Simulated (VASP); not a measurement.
# ZrB2 (P6/mmm) in VASP: a series of runs, part 2 of 4

VASP 6.6.1. The steps go on from the part before.

## Step 3: Single point, LDA

INCAR

```
SYSTEM = ZrB2
ALGO = Normal
EDIFF = 1E-6
ENCUT = 520
GGA = CA
ISIF = 2
ISMEAR = 0
LASPH = .TRUE.
LCHARG = .FALSE.
LREAL = .FALSE.
LWAVE = .FALSE.
NBANDS = 16
NELM = 80
PREC = Accurate
SIGMA = 0.05
```

KPOINTS

```
k-points
0
G
  12 12 10
  0 0 0
```

POSCAR

```
ZrB2
1.0
    3.1709581027      0.0000000000      0.0000000000
   -1.5854790513      2.7461302713      0.0000000000
    0.0000000000      0.0000000000      3.5427929303
Zr B
1 2
Direct
    0.0000000000      0.0000000000      0.0000000000
    0.3333333333      0.6666666667      0.5000000000
    0.6666666667      0.3333333333      0.5000000000
```

Potentials or basis: VASP PAW LDA potentials, release 64 (Zr_sv, B).

Command:

```sh
$ cat potpaw_LDA.64/Zr_sv/POTCAR potpaw_LDA.64/B/POTCAR > POTCAR
$ mpirun -np 1 vasp_std > vasp.out
```

OUTCAR:

```text
SYSTEM = ZrB2
   EDIFF = 1E-6
   ENCUT = 520
   GGA = CA
   ISIF = 2
   ISMEAR = 0
   LASPH = .TRUE.
   LREAL = .FALSE.
   NELM = 80
   PREC = Accurate

 ion  position               nearest neighbor table
   1  0.000  0.000  0.000-   2 2.55   3 2.55   2 2.55   3 2.55   2 2.55   2 2.55   3 2.55   3 2.55
                             3 2.55   3 2.55   2 2.55   2 2.55
   2  0.333  0.667  0.500-   3 1.83   3 1.83   3 1.83   1 2.55   1 2.55   1 2.55   1 2.55   1 2.55
                             1 2.55
   3  0.667  0.333  0.500-   2 1.83   2 1.83   2 1.83   1 2.55   1 2.55   1 2.55   1 2.55   1 2.55
                             1 2.55

  LATTYP: Found a hexagonal cell.
 ALAT       =     3.1709581027
 C/A-ratio  =     1.1172626113

  Lattice vectors:

 A1 = (   3.1709581027,   0.0000000000,   0.0000000000)
 A2 = (  -1.5854790513,   2.7461302713,   0.0000000000)
 A3 = (   0.0000000000,   0.0000000000,   3.5427929303)

Analysis of symmetry for initial positions (statically):
=====================================================================
 Subroutine PRICEL returns:
 Original cell was already a primitive cell.

 Routine SETGRP: Setting up the symmetry group for a
 hexagonal supercell.

 Subroutine GETGRP returns: Found 24 space group operations
 (whereof 24 operations were pure point group operations)
 out of a pool of 24 trial point group operations.

The static configuration has the point symmetry D_6h.

Analysis of symmetry for dynamics (positions and initial velocities):
=====================================================================
 Subroutine PRICEL returns:
 Original cell was already a primitive cell.

 Routine SETGRP: Setting up the symmetry group for a
 hexagonal supercell.

 Subroutine GETGRP returns: Found 24 space group operations
 (whereof 24 operations were pure point group operations)
 out of a pool of 24 trial point group operations.

The dynamic configuration has the point symmetry D_6h.

 Subroutine INISYM returns: Found 24 space group operations
 (whereof 24 operations are pure point group operations),
 and found     1 'primitive' translations

----------------------------------------------------------------------------------------

                                     Primitive cell

  volume of cell :      30.8502

  direct lattice vectors                    reciprocal lattice vectors
     3.170958103  0.000000000  0.000000000     0.315362098  0.182074392  0.000000000
    -1.585479051  2.746130271  0.000000000     0.000000000  0.364148784  0.000000000
     0.000000000  0.000000000  3.542792930     0.000000000  0.000000000  0.282263180

  length of vectors
     3.170958103  3.170958103  3.542792930     0.364148784  0.364148784  0.282263180

  position of ions in fractional coordinates (direct lattice)
     0.000000000  0.000000000  0.000000000
     0.333333333  0.666666667  0.500000000
     0.666666667  0.333333333  0.500000000

  ion indices of the primitive-cell ions
   primitive index   ion index
                 1           1
                 2           2
                 3           3

----------------------------------------------------------------------------------------

 KPOINTS: k-points

Automatic generation of k-mesh.
 Grid dimensions read from file:
 generate k-points for:   12   12   10

[... 21 lines left out ...]
  0.083333  0.000000  0.000000      6.000000
  0.166667 -0.000000  0.000000      6.000000
  0.250000  0.000000  0.000000      6.000000
  0.333333  0.000000  0.000000      6.000000
  0.416667 -0.000000  0.000000      6.000000
[... 16 lines left out ...]
  0.250000  0.000000  0.100000     12.000000
  0.333333  0.000000  0.100000     12.000000
 [... further k-points ...]
   k-points           NKPTS =    114   k-points in BZ     NKDIM =    114   number of bands    NBANDS=     16
   number of dos      NEDOS =    301   number of ions     NIONS =      3
   total plane-waves  NPLWV =  16128
   dimension x,y,z NGX =    24 NGY =   24 NGZ =   28
   dimension x,y,z NGXF=    48 NGYF=   48 NGZF=   56
   ions per type =               1   2
   NGX,Y,Z   is equivalent  to a cutoff of  12.58, 12.58, 13.14 a.u.
   NGXF,Y,Z  is equivalent  to a cutoff of  25.17, 25.17, 26.28 a.u.
 SYSTEM =  ZrB2
   PREC   = accura    normal or accurate (medium, high low for compatibility)
   ISTART =      0    job   : 0-new  1-cont  2-samecut
   ICHARG =      2    charge: 1-file 2-atom 10-const
   ISPIN  =      1    spin polarized calculation?
   LNONCOLLINEAR =      F non collinear calculations
   LSORBIT =      F    spin-orbit coupling
   LASPH  =      T    aspherical Exc in radial PAW
   ENCUT  =  520.0 eV  38.22 Ry    6.18 a.u.   5.90  5.90  6.59*2*pi/ulx,y,z
   NELM   =     80;   NELMIN=  2; NELMDL= -5     # of ELM steps
   EDIFF  = 0.1E-05   stopping-criterion for ELM
   LREAL  =      F    real-space projection
   EDIFFG = 0.1E-04   stopping-criterion for IOM
   NSW    =      0    number of steps for IOM
   IBRION =     -1    ionic relax: 0-MD 1-quasi-New 2-CG
   NFREE  =      0    steps in history (QN), initial steepest desc. (CG)
   ISIF   =      2    stress and relaxation
   ISYM   =      2    0-nonsym 1-usesym 2-fastsym
   POTIM  = 0.5000    time-step for ionic-motion
   TEBEG  =    0.0;   TEEND  =   0.0 temperature during run
   PSTRESS=    0.0 pullay stress
   NELECT =      18.0000    total number of electrons
   NUPDOWN=      -1.0000    fix difference up-down
   EMIN   =  10.00;   EMAX   =-10.00  energy-range for DOS
   EFERMI =   0.00;   METHOD = LEGACY
   ISMEAR =     0;   SIGMA  =   0.05  broadening in eV -4-tet -1-fermi 0-gaus
   EFERMI_NEDOS =   21; number of points for ismear=-14 and -15
   IALGO  =     38    algorithm
   IMIX   =      4    mixing-type and parameters
     AMIX     =   0.40;   BMIX     =  1.00
     AMIX_MAG =   1.60;   BMIX_MAG =  1.00
  volume/ion in A,a.u.               =      10.28        69.40
  Fermi-wavevector in a.u.,A,eV,Ry     =   1.367980  2.585108 25.461538  1.871370
  Thomas-Fermi vector in A             =   2.493985
   LORBIT       =      0    0 simple, 1 ext, 2 COOP (PROOUT), +10 PAW based schemes
   GGA     = CA    functional components
   LHFCALC =     F    Hartree Fock is set to
   AEXX    =    0.0000 exact exchange contribution
   IVDW    =     0    specifies the selected vdW correction
   LEPSILON=     F    determine dielectric tensor
   LRPA    =     F    only Hartree local field effects (RPA)
 non-spin polarized calculation
 Gauss-broadening in eV      SIGMA  =   0.05
  energy-cutoff  :      520.00
  volume of cell :       30.85
 maximum number of plane-waves:       852
 NGX is ok and might be reduce to    24
   NGX = 11   NGY = 11   NGZ = 13

 number of electron      18.0000000 magnetization

 Free energy of the ion-electron system (eV)
  ---------------------------------------------------
  ext. energy  EPLUGINS =         0.00000000
  ---------------------------------------------------
  free energy    TOTEN  =       -27.45076564 eV

  energy without entropy =      -27.45015493  energy(sigma->0) =      -27.45046028

 E-fermi :  10.5121     XC(G=0): -12.5708

 val. band max:       10.4895723098   @ k =   0.0833   0.0000   0.3000
 cond. band min:      10.5174355106   @ k =   0.0833   0.0833   0.3000
 fundamental gap:      0.0278632008
 Fermi energy:        10.5121289001

 k-point     1 :       0.0000    0.0000    0.0000
  band No.  band energies     occupation
      1     -37.9388      2.00000
      2     -16.2811      2.00000
      3     -15.7170      2.00000
      4     -15.7170      2.00000
      5      -2.1264      2.00000
      6       7.8212      2.00000
[... 433 lines left out ...]
      3     -16.1797      2.00000
      4     -15.8767      2.00000
      5      -0.1015      2.00000
      6       4.0796      2.00000
[... 8 lines left out ...]
     15      18.1142      0.00000
     16      20.8603      0.00000

 [... further k-points ...]

------------------------ aborting loop because EDIFF is reached ----------------------------------------

  FORCE on cell =-STRESS in cart. coord.  units (eV):
  Direction    XX          YY          ZZ          XY          YZ          ZX
  --------------------------------------------------------------------------------------
  -------------------------------------------------------------------------------------
  Total       -1.7471108     -1.7471108     -1.7593922     -0.0000000      0.0000000      0.0000000
  in kB      -90.7347440    -90.7347440    -91.3725675     -0.0000000      0.0000000      0.0000000
  external PRESSURE =     -90.9473518 kB  Pullay stress =       0.0000000 kB

 VOLUME and BASIS-vectors are now :
 -----------------------------------------------------------------------------
  energy-cutoff  :      520.00
  volume of cell :       30.85
      direct lattice vectors                 reciprocal lattice vectors
     3.170958103  0.000000000  0.000000000     0.315362098  0.182074392  0.000000000
    -1.585479051  2.746130271  0.000000000     0.000000000  0.364148784  0.000000000
     0.000000000  0.000000000  3.542792930     0.000000000  0.000000000  0.282263180

 POSITION                                       TOTAL-FORCE (eV/Angst)
 -----------------------------------------------------------------------------------
      0.00000      0.00000      0.00000        -0.000000      0.000000      0.000000
     -0.00000      1.83075      1.77140         0.000000      0.000000      0.000000
      1.58548      0.91538      1.77140         0.000000      0.000000      0.000000
 -----------------------------------------------------------------------------------
    total drift:                               -0.000000      0.000000      0.000000

  FREE ENERGIE OF THE ION-ELECTRON SYSTEM (eV)
  ---------------------------------------------------
  free  energy   TOTEN  =       -27.4507656351 eV

  energy  without entropy=      -27.4501549284  energy(sigma->0) =      -27.45046028
```

OSZICAR:

```text
N       E                     dE             d eps       ncg     rms          rms(c)
DAV:   1     0.101051353268E+03    0.10105E+03   -0.96599E+03  3648   0.112E+03
DAV:   2    -0.260259743791E+02   -0.12708E+03   -0.12213E+03  4800   0.291E+02
DAV:   3    -0.301863161177E+02   -0.41603E+01   -0.41445E+01  5536   0.454E+01
DAV:   4    -0.302397341038E+02   -0.53418E-01   -0.53406E-01  4520   0.483E+00
DAV:   5    -0.302407127189E+02   -0.97862E-03   -0.97860E-03  5480   0.458E-01    0.214E+01
DAV:   6    -0.275033649562E+02    0.27373E+01   -0.62348E+00  4784   0.163E+01    0.851E+00
DAV:   7    -0.274556960016E+02    0.47669E-01   -0.59812E-01  4952   0.477E+00    0.330E+00
DAV:   8    -0.274550520951E+02    0.64391E-03   -0.98585E-02  4392   0.248E+00    0.368E-01
DAV:   9    -0.274510513399E+02    0.40008E-02   -0.19227E-02  4528   0.103E+00    0.180E-01
DAV:  10    -0.274507614380E+02    0.28990E-03   -0.15351E-03  4320   0.356E-01    0.404E-02
DAV:  11    -0.274507670518E+02   -0.56138E-05   -0.54758E-05  4744   0.696E-02    0.117E-02
DAV:  12    -0.274507658487E+02    0.12031E-05   -0.27913E-06  4184   0.148E-02    0.576E-03
DAV:  13    -0.274507656351E+02    0.21370E-06   -0.35233E-07  2416   0.561E-03
   1 F= -.27450766E+02 E0= -.27450460E+02  d E =-.610707E-03
```

stdout:

```text
POSCAR found type information on POSCAR ZrB
 POSCAR found :  2 types and       3 ions
 scaLAPACK will be used
 LDA part: xc-table for (Slater(with rela. corr.)+CA(PZ))
 , standard interpolation
 POSCAR, INCAR and KPOINTS ok, starting setup
 FFT: planning ... GRIDC
 FFT: planning ... GRID_SOFT
 FFT: planning ... GRID
 WAVECAR not read
 entering main loop
```

Run time: 15 s. Hardware: 1 thread of Intel Xeon 6975P-C (Granite Rapids), shared host; peak memory 0.17 GiB.

Results:

```yaml
Free_energy: -27.4508 eV
Pressure: -9.1 GPa
Band_gap_on_the_k_mesh: zero (band 9 reaches 10.95 eV, above the bottom of band 10 at 9.88 eV)
```

(Part 2 of 4 ends here.)
